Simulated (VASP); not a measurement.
# HfB2 (P6/mmm) in VASP: a series of runs, part 3 of 3

VASP 6.6.1. The steps go on from the part before.

## (4) Single point, LDA

File INCAR:

```
SYSTEM = HfB2
PREC = Accurate ; ENCUT = 500
EDIFF = 1E-6 ; ISMEAR = 0
SIGMA = 0.1 ; LREAL = .False.
LASPH = .True. ; NELM = 120
ALGO = Normal ; ISIF = 2
LWAVE = .False. ; LCHARG = .False.
NBANDS = 15 ; GGA_COMPAT = .False.
```

File KPOINTS:

```
Automatic mesh
0
Gamma
  12 12 10
  0 0 0
```

File POSCAR:

```
HfB2
1.0
    3.1028602614      0.0000000000      0.0000000000
   -1.5514301307      2.6871558108      0.0000000000
    0.0000000000      0.0000000000      3.4228329600
Hf B
1 2
Direct
    0.0000000000      0.0000000000      0.0000000000
    0.3333333333      0.6666666667      0.5000000000
    0.6666666667      0.3333333333      0.5000000000
```

Potentials or basis: VASP PAW LDA potentials, release 64 (Hf_pv, B).

Command:

```
$ cat potpaw_LDA.64/Hf_pv/POTCAR potpaw_LDA.64/B/POTCAR > POTCAR
$ mpirun -np 1 vasp_std > vasp.out
```

OUTCAR:

```text
SYSTEM = HfB2
   PREC = Accurate
   ENCUT = 500
   EDIFF = 1E-6
   ISMEAR = 0
   LREAL = .False.
   LASPH = .True.
   NELM = 120
   ISIF = 2

 ion  position               nearest neighbor table
   1  0.000  0.000  0.000-   2 2.48   3 2.48   2 2.48   3 2.48   3 2.48   3 2.48   2 2.48   2 2.48
                             3 2.48   3 2.48   2 2.48   2 2.48
   2  0.333  0.667  0.500-   3 1.79   3 1.79   3 1.79   1 2.48   1 2.48   1 2.48   1 2.48   1 2.48
                             1 2.48
   3  0.667  0.333  0.500-   2 1.79   2 1.79   2 1.79   1 2.48   1 2.48   1 2.48   1 2.48   1 2.48
                             1 2.48

  LATTYP: Found a hexagonal cell.
 ALAT       =     3.1028602614
 C/A-ratio  =     1.1031218526

  Lattice vectors:

 A1 = (   3.1028602614,   0.0000000000,   0.0000000000)
 A2 = (  -1.5514301307,   2.6871558108,   0.0000000000)
 A3 = (   0.0000000000,   0.0000000000,   3.4228329600)

Analysis of symmetry for initial positions (statically):
=====================================================================
 Subroutine PRICEL returns:
 Original cell was already a primitive cell.

 Routine SETGRP: Setting up the symmetry group for a
 hexagonal supercell.

 Subroutine GETGRP returns: Found 24 space group operations
 (whereof 24 operations were pure point group operations)
[... 189 lines left out ...]
     14      13.1648      0.00000
[... 401 lines left out ...]
      2     -22.2816      2.00000
      3     -21.9629      2.00000
      4      -3.5125      2.00000
      5       1.0610      2.00000
      6       4.0710      2.00000
      7       4.5695      2.00000
      8       5.4792      2.00000
      9      10.3541      0.00000
     10      11.1009      0.00000
     11      11.6726      0.00000
     12      13.0527      0.00000
     13      15.0717      0.00000
     14      16.7508      0.00000
     15      19.4618      0.00000

 [... further k-points ...]

------------------------ aborting loop because EDIFF is reached ----------------------------------------

  FORCE on cell =-STRESS in cart. coord.  units (eV):
  Direction    XX          YY          ZZ          XY          YZ          ZX
  --------------------------------------------------------------------------------------
  -------------------------------------------------------------------------------------
  Total        0.0891651      0.0891651      0.1862857      0.0000000      0.0000000      0.0000000
  in kB        5.0057016      5.0057016     10.4580145      0.0000000      0.0000000      0.0000000
  external PRESSURE =       6.8231392 kB  Pullay stress =       0.0000000 kB

 VOLUME and BASIS-vectors are now :
 -----------------------------------------------------------------------------
  energy-cutoff  :      500.00
  volume of cell :       28.54
      direct lattice vectors                 reciprocal lattice vectors
     3.102860261  0.000000000  0.000000000     0.322283286  0.186070342  0.000000000
    -1.551430131  2.687155811  0.000000000     0.000000000  0.372140683  0.000000000
     0.000000000  0.000000000  3.422832960     0.000000000  0.000000000  0.292155653

 POSITION                                       TOTAL-FORCE (eV/Angst)
 -----------------------------------------------------------------------------------
      0.00000      0.00000      0.00000         0.000000     -0.000000     -0.000000
     -0.00000      1.79144      1.71142         0.000000      0.000000      0.000000
      1.55143      0.89572      1.71142        -0.000000     -0.000000     -0.000000
 -----------------------------------------------------------------------------------
    total drift:                               -0.000000      0.000000      0.000000

  FREE ENERGIE OF THE ION-ELECTRON SYSTEM (eV)
  ---------------------------------------------------
  free  energy   TOTEN  =       -28.9551284039 eV

  energy  without entropy=      -28.9533597825  energy(sigma->0) =      -28.95424409
```

OSZICAR:

```text
N       E                     dE             d eps       ncg     rms          rms(c)
DAV:   1     0.252995343967E+02    0.25300E+02   -0.77558E+03  3420   0.979E+02
DAV:   2    -0.300656241714E+02   -0.55365E+02   -0.51736E+02  4498   0.218E+02
DAV:   3    -0.314731897687E+02   -0.14076E+01   -0.14021E+01  4519   0.259E+01
DAV:   4    -0.314786959751E+02   -0.55062E-02   -0.55053E-02  3973   0.194E+00
DAV:   5    -0.314787299551E+02   -0.33980E-04   -0.33970E-04  4533   0.130E-01    0.569E+01
DAV:   6    -0.290848819159E+02    0.23938E+01   -0.29164E+00  4106   0.125E+01    0.416E+01
DAV:   7    -0.290282143239E+02    0.56668E-01   -0.96082E-01  4393   0.716E+00    0.121E+01
DAV:   8    -0.289598054858E+02    0.68409E-01   -0.25581E-01  4022   0.387E+00    0.170E+00
DAV:   9    -0.289553570659E+02    0.44484E-02   -0.20779E-02  4015   0.116E+00    0.461E-01
DAV:  10    -0.289551250399E+02    0.23203E-03   -0.84302E-04  4386   0.246E-01    0.250E-01
DAV:  11    -0.289551302504E+02   -0.52105E-05   -0.56696E-05  4036   0.553E-02    0.909E-02
DAV:  12    -0.289551284036E+02    0.18467E-05   -0.33729E-06  4043   0.134E-02    0.124E-02
DAV:  13    -0.289551284039E+02   -0.32196E-09   -0.19182E-07  2109   0.355E-03
   1 F= -.28955128E+02 E0= -.28954244E+02  d E =-.176862E-02
```

stdout:

```text
POSCAR found type information on POSCAR HfB
 POSCAR found :  2 types and       3 ions
 scaLAPACK will be used
 LDA part: xc-table for (Slater(with rela. corr.)+CA(PZ))
 , standard interpolation
 POSCAR, INCAR and KPOINTS ok, starting setup
 FFT: planning ... GRIDC
 FFT: planning ... GRID_SOFT
 FFT: planning ... GRID
 WAVECAR not read
 entering main loop
```

Run time: 25 s. Hardware: 1 thread of Intel Xeon 8481C, shared host; peak memory 0.17 GiB.

Results:

- Free energy: -28.9551 eV
- Pressure: 0.7 GPa
- Band gap on the k mesh: zero (bands 8 and 9 overlap by 1.35 eV)

Stress tensor (GPa, compression positive):
```
0.50 0.00 0.00
0.00 0.50 0.00
0.00 0.00 1.05
```

Caveat: spin-orbit coupling is left out, which moves the levels of the heavy elements.

## (5) Relaxation of cell and atoms, LDA

This run uses another cell than the first one, of 9.86 Å³/atom.

File INCAR:

```
SYSTEM = HfB2
PREC = Accurate
ENCUT = 500
EDIFF = 1E-7
ISMEAR = 0
SIGMA = 0.1
LREAL = .False.
LASPH = .True.
NELM = 120
ALGO = Normal
ISIF = 3
LWAVE = .False.
LCHARG = .False.
IBRION = 2
NSW = 100
EDIFFG = -0.05
GGA_COMPAT = .False.
NELMIN = 4
```

File KPOINTS:

```
Automatic mesh
0
Gamma
  9 9 6
  0 0 0
```

File POSCAR:

```
HfB2
1.0
    3.1326790800      0.0000000000      0.0000000000
   -1.5663395400      2.7129796700      0.0000000000
    0.0000000000      0.0000000000      3.4792139900
Hf B
1 2
Direct
    0.0000000000      0.0000000000      0.0000000000
    0.3333333300      0.6666666700      0.5000000000
    0.6666666700      0.3333333300      0.5000000000
```

Command:

```
$ cat potpaw_LDA.64/Hf_pv/POTCAR potpaw_LDA.64/B/POTCAR > POTCAR
$ mpirun -np 1 vasp_std > vasp.out
```

Wall time 32 s (1 thread of Intel Xeon 8481C, shared host); peak memory 0.15 GiB.

It converged, with:

```
Free energy                           : -28.9454 eV
Relaxed volume                        : 9.53 Å³/atom
Relaxed cell                          : a = 3.105 Å, b = 3.105 Å, c = 3.425 Å, α = 90.00°, β = 90.00°, γ = 120.00°
Space group after relaxing (to 0.1 Å) : P6/mmm (No. 191)
Energy gained by relaxing             : 8.9 meV/atom
Ionic steps                           : 5
Pressure after relaxing               : 0.1 GPa
Band gap on the k mesh                : zero (bands 8 and 9 overlap by 0.76 eV)
```

The path:
```csv
step,energy change (eV),largest force (eV/Å),pressure (GPa),volume (Å³)
1,0.0000,0.0000,-8.44,29.57
2,0.0215,0.0000,13.12,27.40
3,-0.0260,0.0000,-0.01,28.62
4,-0.0260,0.0000,0.16,28.61
5,-0.0266,0.0000,0.10,28.60
```

Final structure:
```
CELL_PARAMETERS angstrom
3.10546 0.00000 0.00000
-1.55273 2.68941 0.00000
0.00000 0.00000 3.42486
ATOMIC_POSITIONS crystal
Hf 0.00000 0.00000 0.00000
B 0.33333 0.66667 0.50000
B 0.66667 0.33333 0.50000
```

Levels at points of the mesh, in eV from the Fermi level:
```
           k point  band 4  band 5  band 6  band 7  band 8  band 9  band 10  band 11  band 12
(0.00, 0.00, 0.00)  -13.82   -3.13   -3.05   -3.05   -2.68    4.08     4.08     4.80     4.80
(0.00, 0.00, 0.50)  -11.18   -8.47   -1.25   -1.25    0.20    0.20     0.94     0.94     2.30
```

Caveat: spin-orbit coupling is left out, which moves the levels of the heavy elements.

## (6) The runs side by side

| task | cell | k mesh | smearing | gap on the mesh (eV) | pressure (GPa) |
| --- | --- | --- | --- | --- | --- |
| single point | a = 3.103, b = 3.103, c = 3.422 Å, angles 90.0, 90.0, 120.0°, 3 atoms | 12 × 12 × 10 | fermi-dirac 0.15 eV | none | 0.7 |
| single point | a = 3.133, b = 3.133, c = 3.479 Å, angles 90.0, 90.0, 120.0°, 3 atoms | 6 × 6 × 6 | gaussian 0.1 eV | none | -8.3 |
| single point | a = 3.103, b = 3.103, c = 3.423 Å, angles 90.0, 90.0, 120.0°, 3 atoms | 12 × 12 × 10 | gaussian 0.1 eV | none | 0.7 |
| relaxation of cell and atoms | relaxed from a = 3.133, b = 3.133, c = 3.479 Å, angles 90.0, 90.0, 120.0°, 3 atoms | 9 × 9 × 6 | gaussian 0.1 eV | none | 0.1 |

Alike in all rows: level LDA; potentials or basis VASP PAW LDA potentials, release 64 (Hf_pv, B); no spin polarisation; cutoff (eV) 500.

Caveats: some runs use coarse meshes; spin-orbit coupling is left out, which moves the levels of the heavy elements.

Absolute energies hang on the potentials; compare differences alone.
